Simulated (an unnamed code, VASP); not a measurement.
## Two plane-wave programs on In5O

```
CELL_PARAMETERS angstrom
4.84692 0.00000 0.00000
-2.42346 4.19755 0.00000
0.00000 0.00000 6.45273
ATOMIC_POSITIONS crystal
In 0.00000 0.00000 0.76265
In 0.00000 0.00000 0.23735
In 0.50000 0.00000 0.50000
In 0.00000 0.50000 0.50000
In 0.50000 0.50000 0.50000
O 0.00000 0.00000 0.50000
```

Alike in both runs: task relaxation of cell and atoms; functional PBE; k mesh 6 × 6 × 4; occupations gaussian, width 0.1 eV; no spin polarisation.

|  | VASP | unnamed code |
| --- | --- | --- |
| version | VASP 6.6.1 | unnamed code |
| potentials or method | VASP PAW PBE potentials, release 64 (In_d, O) | scalar-relativistic, plane waves, PAW |
| plane-wave cutoff (eV) | 600 | 420 |
| valence electrons in the cell | 71 | 71 |

The unnamed code gave:

| Quantity | Value |
| --- | --- |
| gap on the k mesh at the Fermi level, each at its own relaxed structure (eV) | none |
| relaxed volume (Å³/atom) | 43.52 |
| relaxed length of the cell vector where the two differ most in proportion (Å) | 8.185 |

Problem. Which values does VASP return?

Solution. gap on the k mesh at the Fermi level, each at its own relaxed structure (eV): none; relaxed volume (Å³/atom): 41.46; relaxed length of the cell vector where the two differ most in proportion (Å): 7.949.

A gap of «none» marks a metal or a gap that the smearing closes.

Noted on VASP's run: the volume moved by over 15 %.

How long it took:

|  | VASP | unnamed code |
| --- | --- | --- |
| wall time | not given | 250 s |
| run on | 1 core | 1 thread |
| processor | AMD EPYC 9R45 (Zen 5) | Intel Xeon at 2.5 GHz (Skylake/Cascade Lake) |
| launch command | `mpirun -np 1 vasp_std > vasp.out` | `dft run input.yaml --threads 1 --pin off --max-ram 2560MiB --backend cpu --events-out ev --progress --plain --runs-dir out` |

Each time is that of a single run on a host shared with other jobs, which can slow it. The unnamed code's time covers its whole relaxation, of 11 steps. The unnamed code was a development build. These times show the scale of the cost.
